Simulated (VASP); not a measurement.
# AlSn in VASP: notebook, part 3 of 3

VASP 6.6.1.

### 5 Single point, PBE

This run uses another cell than the first one, of 29.53 Å³/atom, 1.170 times its volume.

Contents of INCAR:

```
  PREC = Accurate
  ENCUT = 520
  EDIFF = 1E-6
  ISMEAR = 0
  SIGMA = 0.1
  LREAL = F
  LASPH = T
  NELM = 80
  ALGO = Normal
  ISIF = 2
  LWAVE = F
  LCHARG = T
  GGA = PE
  LELF = T
  LVHAR = T
  NBANDS = 16
```

Contents of KPOINTS:

```
Automatic mesh
0
Gamma
  3 3 4
```

Contents of POSCAR:

```
AlSn
1.0
    4.4236624544      0.0000000000      0.0000000000
   -2.2118312272      3.8310040633      0.0000000000
    0.0000000000      0.0000000000      3.4845180793
Al Sn
1 1
Direct
    0.0000000000      0.0000000000      0.0000000000
    0.3333333333      0.6666666667      0.5000000000
```

Potentials or basis: VASP PAW PBE potentials, release 64 (Al, Sn_d).

Launch:

```
$ cat potpaw_PBE.64/Al/POTCAR potpaw_PBE.64/Sn_d/POTCAR > POTCAR
$ mpirun -np 1 vasp_std > vasp.out
```

OUTCAR:

```text
PREC = Accurate
   ENCUT = 520
   EDIFF = 1E-6
   ISMEAR = 0
   LREAL = F
   LASPH = T
   NELM = 80
   ISIF = 2
   GGA = PE

 ion  position               nearest neighbor table
   1  0.000  0.000  0.000-   2 3.09   2 3.09   2 3.09   2 3.09   2 3.09   2 3.09
   2  0.333  0.667  0.500-   1 3.09   1 3.09   1 3.09   1 3.09   1 3.09   1 3.09

  LATTYP: Found a hexagonal cell.
 ALAT       =     4.4236624544
 C/A-ratio  =     0.7876998110

  Lattice vectors:

 A1 = (   4.4236624544,   0.0000000000,   0.0000000000)
 A2 = (  -2.2118312272,   3.8310040633,   0.0000000000)
 A3 = (   0.0000000000,   0.0000000000,   3.4845180793)

Analysis of symmetry for initial positions (statically):
=====================================================================
 Subroutine PRICEL returns:
 Original cell was already a primitive cell.

 Routine SETGRP: Setting up the symmetry group for a
 hexagonal supercell.

 Subroutine GETGRP returns: Found 12 space group operations
 (whereof 12 operations were pure point group operations)
 out of a pool of 24 trial point group operations.
[... 144 lines left out ...]
  free energy    TOTEN  =        -6.89837880 eV

  energy without entropy =       -6.89447988  energy(sigma->0) =       -6.89642934

 E-fermi :   4.7436     XC(G=0):  -8.9162

 val. band max:        4.7322662116   @ k =   0.0000   0.0000   0.0000
 cond. band min:       4.7988731854   @ k =   0.0000   0.0000   0.0000
 fundamental gap:      0.0666069738
 Fermi energy:         4.7436218650

 k-point     1 :       0.0000    0.0000    0.0000
  band No.  band energies     occupation
      1     -16.3705      2.00000
      2     -16.2920      2.00000
      3     -16.2920      2.00000
      4     -16.2885      2.00000
      5     -16.2885      2.00000
      6      -4.5634      2.00000
[... 148 lines left out ...]
      3     -16.2801      2.00000
      4     -16.2779      2.00000
      5     -16.2573      2.00000
      6      -0.5248      2.00000
[... 8 lines left out ...]
     15      14.2483      0.00000
     16      14.2937      0.00000

------------------------ aborting loop because EDIFF is reached ----------------------------------------

  FORCE on cell =-STRESS in cart. coord.  units (eV):
  Direction    XX          YY          ZZ          XY          YZ          ZX
  --------------------------------------------------------------------------------------
  -------------------------------------------------------------------------------------
  Total       -2.0253451     -2.0253451     -1.4011915      0.0000000      0.0000000      0.0000000
  in kB      -54.9505816    -54.9505816    -38.0163807      0.0000000      0.0000000      0.0000000
  external PRESSURE =     -49.3058480 kB  Pullay stress =       0.0000000 kB

 VOLUME and BASIS-vectors are now :
 -----------------------------------------------------------------------------
  energy-cutoff  :      520.00
  volume of cell :       59.05
      direct lattice vectors                 reciprocal lattice vectors
     4.423662454  0.000000000  0.000000000     0.226057031  0.130514088  0.000000000
    -2.211831227  3.831004063  0.000000000     0.000000000  0.261028175  0.000000000
     0.000000000  0.000000000  3.484518079     0.000000000  0.000000000  0.286983731

 POSITION                                       TOTAL-FORCE (eV/Angst)
 -----------------------------------------------------------------------------------
      0.00000      0.00000      0.00000         0.000000      0.000000      0.000000
     -0.00000      2.55400      1.74226        -0.000000     -0.000000      0.000000
 -----------------------------------------------------------------------------------
    total drift:                                0.000000     -0.000000     -0.000000

  FREE ENERGIE OF THE ION-ELECTRON SYSTEM (eV)
  ---------------------------------------------------
  free  energy   TOTEN  =        -6.8983787978 eV

  energy  without entropy=       -6.8944798788  energy(sigma->0) =       -6.89642934
```

OSZICAR:

```text
N       E                     dE             d eps       ncg     rms          rms(c)
DAV:   1     0.100036130994E+03    0.10004E+03   -0.78500E+03   296   0.120E+03
DAV:   2     0.155279703354E+01   -0.98483E+02   -0.95680E+02   328   0.333E+02
DAV:   3    -0.668667290618E+01   -0.82395E+01   -0.82153E+01   368   0.775E+01
DAV:   4    -0.690457824961E+01   -0.21791E+00   -0.21785E+00   360   0.136E+01
DAV:   5    -0.691484520550E+01   -0.10267E-01   -0.10267E-01   456   0.273E+00    0.175E+00
DAV:   6    -0.690212008916E+01    0.12725E-01   -0.14396E-02   392   0.161E+00    0.102E+00
DAV:   7    -0.689796920058E+01    0.41509E-02   -0.17152E-02   384   0.154E+00    0.143E-01
DAV:   8    -0.689827120737E+01   -0.30201E-03   -0.20007E-03   376   0.533E-01    0.411E-02
DAV:   9    -0.689836723894E+01   -0.96032E-04   -0.13314E-04   352   0.825E-02    0.119E-02
DAV:  10    -0.689837456557E+01   -0.73266E-05   -0.10879E-05   384   0.251E-02    0.576E-03
DAV:  11    -0.689837884936E+01   -0.42838E-05   -0.70554E-06   360   0.122E-02    0.167E-03
DAV:  12    -0.689837879779E+01    0.51562E-07   -0.18245E-07   272   0.455E-03
   1 F= -.68983788E+01 E0= -.68964293E+01  d E =-.389892E-02
```

It took 8.6 s on 1 thread of Intel Xeon 6975P-C, shared host; peak memory 0.18 GiB.

Results:

| Item | Value |
| --- | --- |
| Free energy | -6.8984 eV |
| Pressure | -4.9 GPa |

Caveat: the k points lie up to 0.55 Å⁻¹ apart; spin-orbit coupling is left out, which moves the levels of the heavy elements.

### 6 Single point, PBE

Contents of INCAR:

```
PREC = Accurate
ENCUT = 520
EDIFF = 1E-6
ISMEAR = -1
SIGMA = 0.01
LREAL = False
LASPH = True
NELM = 60
ALGO = Fast
ISIF = 2
LWAVE = False
LCHARG = False
GGA = PE
NBANDS = 16
```

Contents of KPOINTS:

```
regular mesh
0
Gamma
  6 6 4
```

Contents of POSCAR:

```
AlSn
1.0
    4.1981056157      0.0000000000      0.0000000000
   -2.0990528078      3.6356661109      0.0000000000
    0.0000000000      0.0000000000      3.3068470000
Al Sn
1 1
Direct
    0.0000000000      0.0000000000      0.0000000000
    0.3333333333      0.6666666667      0.5000000000
```

Potentials or basis: VASP PAW PBE potentials, release 64 (Al, Sn_d).

Launch:

```
$ cat potpaw_PBE.64/Al/POTCAR potpaw_PBE.64/Sn_d/POTCAR > POTCAR
$ mpirun -np 1 vasp_std > vasp.out
```

OUTCAR:

```text
PREC = Accurate
   ENCUT = 520
   EDIFF = 1E-6
   ISMEAR = -1
   LREAL = False
   LASPH = True
   NELM = 60
   ISIF = 2
   GGA = PE

 ion  position               nearest neighbor table
   1  0.000  0.000  0.000-   2 2.93   2 2.93   2 2.93   2 2.93   2 2.93   2 2.93
   2  0.333  0.667  0.500-   1 2.93   1 2.93   1 2.93   1 2.93   1 2.93   1 2.93

  LATTYP: Found a hexagonal cell.
 ALAT       =     4.1981056157
 C/A-ratio  =     0.7876998110

  Lattice vectors:

[... 579 lines left out ...]
     16      16.5357      0.00000

------------------------ aborting loop because EDIFF is reached ----------------------------------------

  FORCE on cell =-STRESS in cart. coord.  units (eV):
  Direction    XX          YY          ZZ          XY          YZ          ZX
  --------------------------------------------------------------------------------------
  -------------------------------------------------------------------------------------
  Total       -0.7658757     -0.7658757      2.5719567     -0.0000000      0.0000000     -0.0000000
  in kB      -24.3118164    -24.3118164     81.6437196     -0.0000000      0.0000000     -0.0000000
  external PRESSURE =      11.0066956 kB  Pullay stress =       0.0000000 kB

 VOLUME and BASIS-vectors are now :
 -----------------------------------------------------------------------------
  energy-cutoff  :      520.00
  volume of cell :       50.47
      direct lattice vectors                 reciprocal lattice vectors
     4.198105616  0.000000000  0.000000000     0.238202678  0.137526380  0.000000000
    -2.099052808  3.635666111  0.000000000     0.000000000  0.275052760  0.000000000
     0.000000000  0.000000000  3.306847000     0.000000000  0.000000000  0.302402863

 POSITION                                       TOTAL-FORCE (eV/Angst)
 -----------------------------------------------------------------------------------
      0.00000      0.00000      0.00000        -0.000000      0.000000      0.000000
     -0.00000      2.42378      1.65342         0.000000     -0.000000      0.000000
 -----------------------------------------------------------------------------------
    total drift:                                0.000000     -0.000000     -0.000000

  FREE ENERGIE OF THE ION-ELECTRON SYSTEM (eV)
  ---------------------------------------------------
  free  energy   TOTEN  =        -7.1728358937 eV

  energy  without entropy=       -7.1720757488  energy(sigma->0) =       -7.17245582
```

OSZICAR:

```text
N       E                     dE             d eps       ncg     rms          rms(c)
DAV:   1     0.969115010618E+02    0.96912E+02   -0.78671E+03   680   0.123E+03
DAV:   2     0.740546999212E+00   -0.96171E+02   -0.92336E+02   752   0.330E+02
DAV:   3    -0.700667032372E+01   -0.77472E+01   -0.77265E+01   832   0.749E+01
DAV:   4    -0.720416949425E+01   -0.19750E+00   -0.19746E+00   888   0.128E+01
DAV:   5    -0.721329325755E+01   -0.91238E-02   -0.91234E-02   992   0.266E+00    0.219E+00
RMM:   6    -0.718523519033E+01    0.28058E-01   -0.15808E-02   833   0.143E+00    0.129E+00
RMM:   7    -0.717235754782E+01    0.12878E-01   -0.23904E-02   842   0.159E+00    0.132E-01
RMM:   8    -0.717265230413E+01   -0.29476E-03   -0.36172E-03   932   0.616E-01    0.520E-02
RMM:   9    -0.717281780510E+01   -0.16550E-03   -0.12667E-03  1061   0.277E-01    0.328E-02
RMM:  10    -0.717283238438E+01   -0.14579E-04   -0.12659E-04   961   0.126E-01    0.100E-02
RMM:  11    -0.717283539600E+01   -0.30116E-05   -0.69073E-05  1068   0.700E-02    0.433E-03
RMM:  12    -0.717283589374E+01   -0.49774E-06   -0.78889E-06   885   0.236E-02
   1 F= -.71728359E+01 E0= -.71724558E+01  d E =-.760145E-03
```

Wall time 12 s (1 thread of Intel Xeon 6975P-C, shared host); peak memory 0.17 GiB.

Results:

- Free energy: -7.1728 eV
- Pressure: 1.1 GPa

Stress tensor (GPa, compression positive):
```
-2.43  0.00  0.00
 0.00 -2.43  0.00
 0.00  0.00  8.16
```

Caveat: the k points lie up to 0.48 Å⁻¹ apart; spin-orbit coupling is left out, which moves the levels of the heavy elements.

### 7 Summary

```tsv
level	cell	k mesh	smearing	gap on the mesh (eV)	pressure (GPa)
PBEsol	a = 4.198, b = 4.198, c = 3.307 Å, angles 90.0, 90.0, 120.0°, 2 atoms	3 × 3 × 3	gaussian 0.1 eV	none	-1.9
PBE+D4	a = 4.198, b = 4.198, c = 3.307 Å, angles 90.0, 90.0, 120.0°, 2 atoms	3 × 3 × 2	methfessel-paxton 0.28 eV	none	-3.2
r2SCAN	a = 3.978, b = 3.978, c = 3.134 Å, angles 90.0, 90.0, 120.0°, 2 atoms	3 × 3 × 2	fermi-dirac 0.1 eV	none	10.0
PBE	a = 4.424, b = 4.424, c = 3.485 Å, angles 90.0, 90.0, 120.0°, 2 atoms	3 × 3 × 4	gaussian 0.1 eV	none	-4.9
PBE	a = 4.198, b = 4.198, c = 3.307 Å, angles 90.0, 90.0, 120.0°, 2 atoms	6 × 6 × 4	fermi-dirac 0.01 eV	none	1.1
```

Alike in all rows: task single point; potentials or basis VASP PAW PBE potentials, release 64 (Al, Sn_d); no spin polarisation; cutoff (eV) 520.

Caveats: all runs use coarse meshes; spin-orbit coupling is left out, which moves the levels of the heavy elements; the PAW data sets were made with another functional, which shifts forces and pressure a little (some runs); pairwise dispersion overbinds metals, which lowers pressure and volume (some runs).

Total energies depend on the potentials used, so only differences within one code and one set of settings carry meaning.
